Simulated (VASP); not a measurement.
# Cr (I4/mmm) in VASP: further runs

The runs below take Cr through single point, with PBE.

All numbers are computed with VASP 6.6.1; they aren't measurements. Logs are shortened: lines on timing, memory, paths and dates and some standing lists are left out, and cuts for length are marked.

## Step 1: The cell of the first run

The structure is tetragonal, space group I4/mmm (No. 139). The conventional cell has a = 2.677 Å, b = 2.677 Å, c = 2.950 Å, α = 90.00°, β = 90.00°, γ = 90.00°. Cr (site symmetry 4/mmm) has 14 Cr at 2.40 to 2.95 Å within 3.2 Å.

## Step 2: Single point, PBE (biaxial strain in the a-b plane: -6.0 %)

File INCAR:

```
ALGO = Fast
EDIFF = 1E-7
ENCUT = 520
GGA = PE
ISIF = 2
ISMEAR = 0
LASPH = True
LCHARG = False
LREAL = False
LWAVE = False
NBANDS = 19
NELM = 60
PREC = Accurate
SIGMA = 0.1
```

File KPOINTS:

```
k-points
0
Gamma
  18 18 18
```

File POSCAR:

```
Cr
1.0
    2.6769602153      0.0000000000      0.0000000000
    0.0000000000      2.6769602153      0.0000000000
    0.0000000000      0.0000000000      2.9503518969
Cr
2
Direct
    0.0000000000      0.0000000000      0.0000000000
    0.5000000000      0.5000000000      0.5000000000
```

Potentials or basis: VASP PAW PBE potentials, release 64 (Cr_pv).

Command:

```console
$ cat potpaw_PBE.64/Cr_pv/POTCAR > POTCAR
$ mpirun -np 1 vasp_std > vasp.out
```

OUTCAR:

```text
EDIFF = 1E-7
   ENCUT = 520
   GGA = PE
   ISIF = 2
   ISMEAR = 0
   LASPH = True
   LREAL = False
   NELM = 60
   PREC = Accurate

 ion  position               nearest neighbor table
   1  0.000  0.000  0.000-   2 2.40   2 2.40   2 2.40   2 2.40   2 2.40   2 2.40   2 2.40   2 2.40

   2  0.500  0.500  0.500-   1 2.40   1 2.40   1 2.40   1 2.40   1 2.40   1 2.40   1 2.40   1 2.40

  LATTYP: Found a simple tetragonal cell.
 ALAT       =     2.6769602153
 C/A-ratio  =     1.1021276596

  Lattice vectors:

 A1 = (   2.6769602153,   0.0000000000,   0.0000000000)
 A2 = (   0.0000000000,   2.6769602153,   0.0000000000)
 A3 = (   0.0000000000,   0.0000000000,   2.9503518969)

Analysis of symmetry for initial positions (statically):
=====================================================================
 Subroutine PRICEL returns following result:

  LATTYP: Found a body centered tetragonal cell.
 ALAT       =     2.6769602153
 C/A-ratio  =     1.1021276596

  Lattice vectors:

 A1 = (  -1.3384801076,  -1.3384801076,  -1.4751759485)
 A2 = (   1.3384801076,   1.3384801076,  -1.4751759484)
 A3 = (   1.3384801076,  -1.3384801077,   1.4751759485)

   2 primitive cells build up your supercell.

 Routine SETGRP: Setting up the symmetry group for a
 simple tetragonal supercell.

 Subroutine GETGRP returns: Found 16 space group operations
 (whereof 16 operations were pure point group operations)
 out of a pool of 16 trial point group operations.

The static configuration has the point symmetry D_4h.

Analysis of symmetry for dynamics (positions and initial velocities):
=====================================================================
 Subroutine PRICEL returns following result:

  LATTYP: Found a body centered tetragonal cell.
 ALAT       =     2.6769602153
 C/A-ratio  =     1.1021276596

  Lattice vectors:

 A1 = (  -1.3384801076,  -1.3384801076,  -1.4751759485)
 A2 = (   1.3384801076,   1.3384801076,  -1.4751759484)
 A3 = (   1.3384801076,  -1.3384801077,   1.4751759485)

   2 primitive cells build up your supercell.

 Routine SETGRP: Setting up the symmetry group for a
 simple tetragonal supercell.

 Subroutine GETGRP returns: Found 16 space group operations
 (whereof 16 operations were pure point group operations)
 out of a pool of 16 trial point group operations.

The dynamic configuration has the point symmetry D_4h.

 Subroutine INISYM returns: Found 16 space group operations
 (whereof 16 operations are pure point group operations),
[... 92 lines left out ...]
   ENCUT  =  520.0 eV  38.22 Ry    6.18 a.u.   4.98  4.98  5.49*2*pi/ulx,y,z
   NELM   =     60;   NELMIN=  2; NELMDL= -5     # of ELM steps
   EDIFF  = 0.1E-06   stopping-criterion for ELM
   LREAL  =      F    real-space projection
   EDIFFG = 0.1E-05   stopping-criterion for IOM
   NSW    =      0    number of steps for IOM
   IBRION =     -1    ionic relax: 0-MD 1-quasi-New 2-CG
   NFREE  =      0    steps in history (QN), initial steepest desc. (CG)
   ISIF   =      2    stress and relaxation
   ISYM   =      2    0-nonsym 1-usesym 2-fastsym
   POTIM  = 0.5000    time-step for ionic-motion
   TEBEG  =    0.0;   TEEND  =   0.0 temperature during run
   PSTRESS=    0.0 pullay stress
   NELECT =      24.0000    total number of electrons
   NUPDOWN=      -1.0000    fix difference up-down
   EMIN   =  10.00;   EMAX   =-10.00  energy-range for DOS
   EFERMI =   0.00;   METHOD = LEGACY
   ISMEAR =     0;   SIGMA  =   0.10  broadening in eV -4-tet -1-fermi 0-gaus
   EFERMI_NEDOS =   21; number of points for ismear=-14 and -15
   IALGO  =     68    algorithm
   IMIX   =      4    mixing-type and parameters
     AMIX     =   0.40;   BMIX     =  1.00
     AMIX_MAG =   1.60;   BMIX_MAG =  1.00
  volume/ion in A,a.u.               =      10.57        71.34
  Fermi-wavevector in a.u.,A,eV,Ry     =   1.707757  3.227192 39.680485  2.916433
  Thomas-Fermi vector in A             =   2.786550
   LORBIT       =      0    0 simple, 1 ext, 2 COOP (PROOUT), +10 PAW based schemes
   GGA     = PE    functional components
   LHFCALC =     F    Hartree Fock is set to
   AEXX    =    0.0000 exact exchange contribution
   IVDW    =     0    specifies the selected vdW correction
   LEPSILON=     F    determine dielectric tensor
   LRPA    =     F    only Hartree local field effects (RPA)
 non-spin polarized calculation
 RMM-DIIS sequential band-by-band and
 Gauss-broadening in eV      SIGMA  =   0.10
  energy-cutoff  :      520.00
  volume of cell :       21.14
 maximum number of plane-waves:       586
 NGX is ok and might be reduce to    20
   NGX =  9   NGY =  9   NGZ = 11

 number of electron      24.0000011 magnetization

 Free energy of the ion-electron system (eV)
  ---------------------------------------------------
  ext. energy  EPLUGINS =         0.00000000
  ---------------------------------------------------
  free energy    TOTEN  =       -18.71828599 eV

  energy without entropy =      -18.71075212  energy(sigma->0) =      -18.71451906

 E-fermi :  12.3143     XC(G=0): -14.1942

 val. band max:       12.3106585213   @ k =   0.3889   0.0000   0.0000
 cond. band min:      12.3154704985   @ k =   0.4444   0.0000   0.3889
 fundamental gap:      0.0048119772
 Fermi energy:        12.3142739611

 k-point     1 :       0.0000    0.0000    0.0000
  band No.  band energies     occupation
      1     -31.2611      2.00000
      2     -31.0073      2.00000
      3     -31.0073      2.00000
      4     -30.3004      2.00000
      5     -30.2797      2.00000
      6     -30.2797      2.00000
[... 505 lines left out ...]
      6     -30.4004      2.00000
[... 11 lines left out ...]
     18      18.7135      0.00000
     19      19.4802      0.00000

 [... further k-points ...]

------------------------ aborting loop because EDIFF is reached ----------------------------------------

  FORCE on cell =-STRESS in cart. coord.  units (eV):
  Direction    XX          YY          ZZ          XY          YZ          ZX
  --------------------------------------------------------------------------------------
  -------------------------------------------------------------------------------------
  Total        5.3929796      5.3929796      0.5984363      0.0000000      0.0000000     -0.0000000
  in kB      408.6784188    408.6784188     45.3493276      0.0000000      0.0000000     -0.0000000
  external PRESSURE =     287.5687217 kB  Pullay stress =       0.0000000 kB

 VOLUME and BASIS-vectors are now :
 -----------------------------------------------------------------------------
  energy-cutoff  :      520.00
  volume of cell :       21.14
      direct lattice vectors                 reciprocal lattice vectors
     2.676960215  0.000000000  0.000000000     0.373558036  0.000000000  0.000000000
     0.000000000  2.676960215  0.000000000     0.000000000  0.373558036  0.000000000
     0.000000000  0.000000000  2.950351897     0.000000000  0.000000000  0.338942619

 POSITION                                       TOTAL-FORCE (eV/Angst)
 -----------------------------------------------------------------------------------
      0.00000      0.00000      0.00000         0.000000      0.000000      0.000000
      1.33848      1.33848      1.47518        -0.000000     -0.000000      0.000000
 -----------------------------------------------------------------------------------
    total drift:                               -0.000000      0.000000      0.000000

  FREE ENERGIE OF THE ION-ELECTRON SYSTEM (eV)
  ---------------------------------------------------
  free  energy   TOTEN  =       -18.7182859898 eV

  energy  without entropy=      -18.7107521223  energy(sigma->0) =      -18.71451906
```

stdout:

```text
POSCAR found type information on POSCAR Cr
 POSCAR found :  1 types and       2 ions
 scaLAPACK will be used
 LDA part: xc-table for (Slater+PW92), standard interpolation
 POSCAR, INCAR and KPOINTS ok, starting setup
 FFT: planning ... GRIDC
 FFT: planning ... GRID_SOFT
 FFT: planning ... GRID
 WAVECAR not read
 entering main loop
WARNING in EDDRMM: call to ZHEGV failed, returncode =   8  4     19
WARNING in EDDRMM: call to ZHEGV failed, returncode =   6  3     19
WARNING in EDDRMM: call to ZHEGV failed, returncode =   8  4     19
WARNING in EDDRMM: call to ZHEGV failed, returncode =   8  4     19
 num prob WARNING in EDDRMM: call to ZHEGV failed, returncode =   6  3     19
```

It took 2.2 min on 1 thread of Intel Xeon Platinum 8488C (Sapphire Rapids), shared host; peak memory 0.27 GiB.

What came out:

```
Free energy            : -18.7183 eV
Pressure               : 28.8 GPa
Band gap on the k mesh : zero (band 12 reaches 14.18 eV, above the bottom of band 13 at 11.68 eV)
```

Levels at points of the mesh, in eV from the Fermi level:
```
           k point  band 9  band 10  band 11  band 12  band 13  band 14  band 15  band 16
(0.00, 0.00, 0.00)   -4.73    -1.25    -1.25    -0.43     0.72     1.61     2.63     2.83
(0.50, 0.00, 0.00)   -2.04    -2.04    -0.99    -0.99    -0.30    -0.30     0.68     0.68
(0.50, 0.50, 0.00)   -3.44    -3.44     1.86     1.86     1.99     1.99     2.03     2.03
(0.00, 0.00, 0.50)   -2.32    -2.32    -0.14    -0.14    -0.14    -0.14     1.00     1.00
(0.50, 0.00, 0.50)   -2.40    -2.40     0.64     0.64     1.08     1.08     1.82     1.82
(0.50, 0.50, 0.50)   -2.41    -2.41    -2.41    -2.41     1.45     1.45     2.02     2.02
```

Caveat: the cell differs from its parent crystal (biaxial strain in the a-b plane: -6.0 %); the run has no spin polarisation.

(Continued in part 2 of 2.)
